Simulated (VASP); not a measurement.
# CaNi2P2O2 in VASP: single point with r2SCAN

Aim: the single point of CaNi2P2O2 with r2SCAN.

All numbers are computed with VASP 6.6.1; they aren't measurements. Logs are shortened: lines on timing, memory, paths and dates and some standing lists are left out, and cuts for length are marked.

## Step 1: The cell of the first run

The typed cell holds 7 atoms: a = 5.091 Å, b = 5.091 Å, c = 7.539 Å, α = 90.00°, β = 90.00°, γ = 60.00°.

## Step 2: Single point, r2SCAN

POSCAR reads:

```
CaNi2P2O2
1.0
    2.5457103200      4.4092979900      0.0000000000
   -2.5457103200      4.4092979900      0.0000000000
    0.0000000000      0.0000000000      7.5388403500
Ni O Ca P
2 2 1 2
Direct
    0.6667000000      0.6666000000      0.7000000000
    0.3333000000      0.3334000000      0.3000000000
    0.6667000000      0.6666000000      0.4500000000
    0.3333000000      0.3334000000      0.5500000000
    0.0000000000      0.0000000000      0.0000000000
    0.6667000000      0.6666000000      0.2500000000
    0.3333000000      0.3334000000      0.7500000000
```

INCAR.step1 reads:

```
  ALGO = Normal
  EDIFF = 1E-4
  ENCUT = 520
  GGA = PE
  ISMEAR = -5
  LASPH = T
  LCHARG = F
  LMAXMIX = 4
  LREAL = F
  LWAVE = T
  NBANDS = 35
  NELM = 100
  PREC = Accurate
  SIGMA = 0.0146
```

INCAR.step2 reads:

```
  ALGO = Normal
  EDIFF = 1E-6
  ENCUT = 520
  ISIF = 2
  ISMEAR = 1
  ISTART = 1
  LASPH = T
  LCHARG = F
  LMAXMIX = 4
  LMIXTAU = T
  LORBIT = 11
  LREAL = F
  LWAVE = F
  METAGGA = R2SCAN
  NBANDS = 35
  NELM = 100
  PREC = Accurate
  SIGMA = 0.0146
```

KPOINTS reads:

```
k-points
0
Gamma
  6 6 4
```

Potentials or basis: VASP PAW PBE potentials, release 64 (Ni, O, Ca_sv, P).

On the command line:

```
> cat potpaw_PBE.64/Ni/POTCAR potpaw_PBE.64/O/POTCAR potpaw_PBE.64/Ca_sv/POTCAR potpaw_PBE.64/P/POTCAR > POTCAR
> cp INCAR.step1 INCAR
> mpirun -np 1 vasp_std > vasp.out
> cp INCAR.step2 INCAR
> mpirun -np 1 vasp_std > vasp.out
```

OUTCAR:

```text
EDIFF = 1E-6
   ENCUT = 520
   ISIF = 2
   ISMEAR = 1
   ISTART = 1
   LASPH = T
   LORBIT = 11
   LREAL = F
   METAGGA = R2SCAN
   NELM = 100
   PREC = Accurate

 ion  position               nearest neighbor table
   1  0.667  0.667  0.700-   3 1.88   7 2.96   7 2.96   7 2.96
   2  0.333  0.333  0.300-   4 1.88   6 2.96   6 2.96   6 2.96
   3  0.667  0.667  0.450-   6 1.51   1 1.88
   4  0.333  0.333  0.550-   7 1.51   2 1.88
   5  0.000  0.000  0.000-
   6  0.667  0.667  0.250-   3 1.51   2 2.96   2 2.96   2 2.96
   7  0.333  0.333  0.750-   4 1.51   1 2.96   1 2.96   1 2.96

  LATTYP: Found a hexagonal cell.
 ALAT       =     5.0914192322
 C/A-ratio  =     1.4806952651

  Lattice vectors:

 A1 = (   2.5457103200,  -4.4092979900,   0.0000000000)
 A2 = (   2.5457103200,   4.4092979900,   0.0000000000)
 A3 = (   0.0000000000,   0.0000000000,   7.5388403500)

Analysis of symmetry for initial positions (statically):
=====================================================================
 Subroutine PRICEL returns:
 Original cell was already a primitive cell.

 Routine SETGRP: Setting up the symmetry group for a
 hexagonal supercell.

 Subroutine GETGRP returns: Found  4 space group operations
 (whereof  4 operations were pure point group operations)
 out of a pool of 24 trial point group operations.

The static configuration has the point symmetry C_2h.

Analysis of symmetry for dynamics (positions and initial velocities):
=====================================================================
 Subroutine PRICEL returns:
 Original cell was already a primitive cell.

 Routine SETGRP: Setting up the symmetry group for a
 hexagonal supercell.

 Subroutine GETGRP returns: Found  4 space group operations
 (whereof  4 operations were pure point group operations)
 out of a pool of 24 trial point group operations.

The dynamic configuration has the point symmetry C_2h.

 Subroutine INISYM returns: Found  4 space group operations
 (whereof  4 operations are pure point group operations),
 and found     1 'primitive' translations

----------------------------------------------------------------------------------------

                                     Primitive cell

  volume of cell :     169.2439

  direct lattice vectors                    reciprocal lattice vectors
     2.545710320  4.409297990  0.000000000     0.196408836  0.113396736  0.000000000
    -2.545710320  4.409297990  0.000000000    -0.196408836  0.113396736  0.000000000
     0.000000000  0.000000000  7.538840350     0.000000000  0.000000000  0.132646396

  length of vectors
     5.091419232  5.091419232  7.538840350     0.226793409  0.226793409  0.132646396

  position of ions in fractional coordinates (direct lattice)
     0.666700000  0.666600000  0.700000000
     0.333300000  0.333400000  0.300000000
     0.666700000  0.666600000  0.450000000
     0.333300000  0.333400000  0.550000000
     0.000000000  0.000000000  0.000000000
     0.666700000  0.666600000  0.250000000
     0.333300000  0.333400000  0.750000000

  ion indices of the primitive-cell ions
   primitive index   ion index
                 1           1
                 2           2
                 3           3
                 4           4
                 5           5
                 6           6
                 7           7

----------------------------------------------------------------------------------------

 KPOINTS: k-points

Automatic generation of k-mesh.
 Grid dimensions read from file:
 generate k-points for:    6    6    4

 Generating k-lattice:

  Cartesian coordinates                     Fractional coordinates (reciprocal lattice)
     0.032734806  0.018899456  0.000000000     0.166666667  0.000000000  0.000000000
    -0.032734806  0.018899456  0.000000000     0.000000000  0.166666667  0.000000000
     0.000000000  0.000000000  0.033161599     0.000000000  0.000000000  0.250000000

  Length of vectors
     0.037798902  0.037798902  0.033161599

  Shift w.r.t. Gamma in fractional coordinates (k-lattice)
     0.000000000  0.000000000  0.000000000

 Subroutine IBZKPT returns following result:
 ===========================================

 Found     47 irreducible k-points:

 Following reciprocal coordinates:
            Coordinates               Weight
  0.000000  0.000000  0.000000      1.000000
  0.166667  0.000000  0.000000      4.000000
  0.000000  0.166667  0.000000      2.000000
  0.333333  0.000000  0.000000      4.000000
  0.000000  0.333333  0.000000      2.000000
  0.500000  0.000000  0.000000      2.000000
[... 16 lines left out ...]
  0.500000  0.000000  0.250000      4.000000
  0.000000  0.500000  0.250000      2.000000
 [... further k-points ...]
   k-points           NKPTS =     47   k-points in BZ     NKDIM =     47   number of bands    NBANDS=     35
   number of dos      NEDOS =    301   number of ions     NIONS =      7
   total plane-waves  NPLWV =  89600
   dimension x,y,z NGX =    40 NGY =   40 NGZ =   56
   dimension x,y,z NGXF=    80 NGYF=   80 NGZF=  112
   ions per type =               2   2   1   2
   NGX,Y,Z   is equivalent  to a cutoff of  13.06, 13.06, 12.35 a.u.
   NGXF,Y,Z  is equivalent  to a cutoff of  26.12, 26.12, 24.70 a.u.
 SYSTEM =  unknown system
   PREC   = accura    normal or accurate (medium, high low for compatibility)
   ISTART =      1    job   : 0-new  1-cont  2-samecut
   ICHARG =      0    charge: 1-file 2-atom 10-const
   ISPIN  =      1    spin polarized calculation?
   LNONCOLLINEAR =      F non collinear calculations
   LSORBIT =      F    spin-orbit coupling
   LASPH  =      T    aspherical Exc in radial PAW
   ENCUT  =  520.0 eV  38.22 Ry    6.18 a.u.   9.47  9.47 14.02*2*pi/ulx,y,z
   NELM   =    100;   NELMIN=  2; NELMDL=  0     # of ELM steps
   EDIFF  = 0.1E-05   stopping-criterion for ELM
   LREAL  =      F    real-space projection
   EDIFFG = 0.1E-04   stopping-criterion for IOM
   NSW    =      0    number of steps for IOM
   IBRION =     -1    ionic relax: 0-MD 1-quasi-New 2-CG
   NFREE  =      0    steps in history (QN), initial steepest desc. (CG)
   ISIF   =      2    stress and relaxation
   ISYM   =      2    0-nonsym 1-usesym 2-fastsym
   POTIM  = 0.5000    time-step for ionic-motion
   TEBEG  =    0.0;   TEEND  =   0.0 temperature during run
   PSTRESS=    0.0 pullay stress
   NELECT =      52.0000    total number of electrons
   NUPDOWN=      -1.0000    fix difference up-down
   EMIN   =  10.00;   EMAX   =-10.00  energy-range for DOS
   EFERMI =   0.00;   METHOD = LEGACY
   ISMEAR =     1;   SIGMA  =   0.01  broadening in eV -4-tet -1-fermi 0-gaus
   EFERMI_NEDOS =   21; number of points for ismear=-14 and -15
   IALGO  =     38    algorithm
   IMIX   =      4    mixing-type and parameters
     AMIX     =   0.40;   BMIX     =  1.00
     AMIX_MAG =   1.60;   BMIX_MAG =  1.00
  volume/ion in A,a.u.               =      24.18       163.16
  Fermi-wavevector in a.u.,A,eV,Ry     =   1.104685  2.087551 16.603570  1.220328
  Thomas-Fermi vector in A             =   2.241161
   LORBIT       =     11    0 simple, 1 ext, 2 COOP (PROOUT), +10 PAW based schemes
   METAGGA = R2SCAN    functional components
   LHFCALC =     F    Hartree Fock is set to
   AEXX    =    0.0000 exact exchange contribution
   IVDW    =     0    specifies the selected vdW correction
   LEPSILON=     F    determine dielectric tensor
   LRPA    =     F    only Hartree local field effects (RPA)
 non-spin polarized calculation
 Methfessel and Paxton  Order N= 1 SIGMA  =   0.01
  energy-cutoff  :      520.00
  volume of cell :      169.24
 maximum number of plane-waves:      4589
 NGX is ok and might be reduce to    40

 number of electron      52.0000013 magnetization

 Free energy of the ion-electron system (eV)
  ---------------------------------------------------
  ext. energy  EPLUGINS =         0.00000000
  ---------------------------------------------------
  free energy    TOTEN  =       -61.24105441 eV

  energy without entropy =      -61.24036141  energy(sigma->0) =      -61.24082341

 E-fermi :   1.8147     XC(G=0):  -8.6543

 val. band max:        1.8132652179   @ k =   0.0000   0.1667   0.5000
 cond. band min:       1.8163626292   @ k =   0.3333   0.3333   0.2500
 fundamental gap:      0.0030974113
 Fermi energy:         1.8146747049

 k-point     1 :       0.0000    0.0000    0.0000
  band No.  band energies     occupation
      1     -42.0865      2.00000
      2     -22.1523      2.00000
      3     -22.1480      2.00000
      4     -22.1480      2.00000
      5     -20.2068      2.00000
      6     -19.9592      2.00000
[... 27 lines left out ...]
     34       6.0403      0.00000
     35       6.0485      0.00000

 k-point     2 :       0.1667    0.0000    0.0000
  band No.  band energies     occupation
      1     -42.0864      2.00000
      2     -22.1521      2.00000
      3     -22.1493      2.00000
      4     -22.1483      2.00000
      5     -20.1916      2.00000
      6     -19.9735      2.00000
[... 27 lines left out ...]
     34       5.3761      0.00000
     35       5.7712      0.00000

 k-point     3 :       0.0000    0.1667    0.0000
  band No.  band energies     occupation
      1     -42.0864      2.00000
      2     -22.1521      2.00000
      3     -22.1493      2.00000
      4     -22.1483      2.00000
      5     -20.1916      2.00000
      6     -19.9734      2.00000
[... 27 lines left out ...]
     34       5.3759      0.00000
     35       5.7708      0.00000

 k-point     4 :       0.3333    0.0000    0.0000
  band No.  band energies     occupation
      1     -42.0864      2.00000
      2     -22.1520      2.00000
      3     -22.1515      2.00000
      4     -22.1489      2.00000
      5     -20.1529      2.00000
      6     -20.0104      2.00000
[... 27 lines left out ...]
     34       5.6780      0.00000
     35       5.8619      0.00000

 k-point     5 :       0.0000    0.3333    0.0000
  band No.  band energies     occupation
      1     -42.0864      2.00000
      2     -22.1519      2.00000
      3     -22.1515      2.00000
      4     -22.1490      2.00000
      5     -20.1530      2.00000
      6     -20.0103      2.00000
[... 638 lines left out ...]
 k-point    22 :       0.0000   -0.3333    0.2500
  band No.  band energies     occupation
      1     -42.0864      2.00000
      2     -22.1519      2.00000
      3     -22.1515      2.00000
      4     -22.1490      2.00000
      5     -20.1528      2.00000
      6     -20.0104      2.00000
[... 27 lines left out ...]
     34       5.8089      0.00000
     35       5.8520      0.00000

 k-point    23 :       0.5000    0.0000    0.2500
  band No.  band energies     occupation
      1     -42.0863      2.00000
      2     -22.1532      2.00000
      3     -22.1512      2.00000
      4     -22.1492      2.00000
      5     -20.1223      2.00000
      6     -20.0402      2.00000
[... 27 lines left out ...]
     34       5.6301      0.00000
     35       6.0563      0.00000

 k-point    24 :       0.0000    0.5000    0.2500
  band No.  band energies     occupation
      1     -42.0863      2.00000
      2     -22.1532      2.00000
      3     -22.1512      2.00000
      4     -22.1493      2.00000
      5     -20.1224      2.00000
      6     -20.0400      2.00000
[... 27 lines left out ...]
     34       5.6300      0.00000
     35       6.0562      0.00000

 [... further k-points ...]
[... 5 lines left out ...]
  --------------------------------------------------------------------------------------
  -------------------------------------------------------------------------------------
  Total      -12.3386176    -12.3426922     -4.6739334     -0.0035366      0.0004965     -0.0008618
  in kB     -116.8057205   -116.8442930    -44.2466225     -0.0334794      0.0047005     -0.0081580
  external PRESSURE =     -92.6322120 kB  Pullay stress =       0.0000000 kB

 VOLUME and BASIS-vectors are now :
 -----------------------------------------------------------------------------
  energy-cutoff  :      520.00
  volume of cell :      169.24
      direct lattice vectors                 reciprocal lattice vectors
     2.545710320  4.409297990  0.000000000     0.196408836  0.113396736  0.000000000
    -2.545710320  4.409297990  0.000000000    -0.196408836  0.113396736  0.000000000
     0.000000000  0.000000000  7.538840350     0.000000000  0.000000000  0.132646396

 POSITION                                       TOTAL-FORCE (eV/Angst)
 -----------------------------------------------------------------------------------
      0.00025      5.87892      5.27719         0.000782     -0.000452      0.081661
     -0.00025      2.93968      2.26165        -0.000782      0.000452     -0.081661
      0.00025      5.87892      3.39248        -0.000782      0.000452      2.066710
     -0.00025      2.93968      4.14636         0.000782     -0.000452     -2.066710
      0.00000      0.00000      0.00000         0.000000     -0.000000      0.000000
      0.00025      5.87892      1.88471         0.000983     -0.000567     -1.085267
     -0.00025      2.93968      5.65413        -0.000983      0.000567      1.085267
 -----------------------------------------------------------------------------------
    total drift:                               -0.000000     -0.000000      0.000000

  FREE ENERGIE OF THE ION-ELECTRON SYSTEM (eV)
  ---------------------------------------------------
  free  energy   TOTEN  =       -61.2410544067 eV

  energy  without entropy=      -61.2403614101  energy(sigma->0) =      -61.24082341

 total charge

# of ion       s       p       d       tot
------------------------------------------
    1        0.312   0.215   8.395   8.922
    2        0.312   0.215   8.395   8.922
    3        1.575   3.561   0.000   5.137
    4        1.575   3.561   0.000   5.137
    5        2.021   5.829   0.134   7.983
    6        1.049   1.335   0.000   2.384
    7        1.049   1.335   0.000   2.384
--------------------------------------------------
tot          7.894  16.051  16.923  40.868
```

It took 14 min on 1 thread of Intel Xeon Platinum 8488C (Sapphire Rapids), shared host; peak memory 0.51 GiB.

Results:

| Item | Value |
| --- | --- |
| Free energy | -61.2411 eV |
| Pressure | -9.3 GPa |
| Largest force | 2.067 eV/Å |
| Band gap on the k mesh | zero (bands 26 and 27 overlap by 1.01 eV) |
| Valence electrons inside the program's atomic spheres | Ni 8.92; O 5.14; Ca 7.98; P 2.38 |

Forces in eV/Å, atoms in the order of the input:
```
Ni   0.001  0.000  0.082
Ni  -0.001  0.000 -0.082
O   -0.001  0.000  2.067
O    0.001  0.000 -2.067
Ca   0.000  0.000  0.000
P    0.001 -0.001 -1.085
P   -0.001  0.001  1.085
```

Levels at points of the mesh, in eV from the Fermi level:
| k point | band 24 | band 25 | band 26 | band 27 | band 28 | band 29 |
| --- | --- | --- | --- | --- | --- | --- |
| (0.00, 0.00, 0.00) | -0.33 | 0.80 | 0.80 | 0.86 | 0.86 | 1.18 |
| (0.50, 0.00, 0.00) | -0.20 | -0.09 | -0.06 | -0.03 | 0.85 | 1.61 |
| (0.00, 0.50, 0.00) | -0.20 | -0.09 | -0.06 | -0.03 | 0.85 | 1.61 |
| (0.00, 0.00, 0.50) | -0.44 | 0.29 | 0.29 | 0.83 | 0.98 | 1.28 |
| (0.50, 0.00, 0.50) | -0.32 | -0.18 | -0.14 | -0.10 | 0.82 | 1.25 |
| (0.00, 0.50, 0.50) | -0.32 | -0.18 | -0.14 | -0.10 | 0.82 | 1.25 |

Caveat: the cell stands under tension; the PAW data sets were made with another functional, which shifts forces and pressure a little; the run has no spin polarisation.
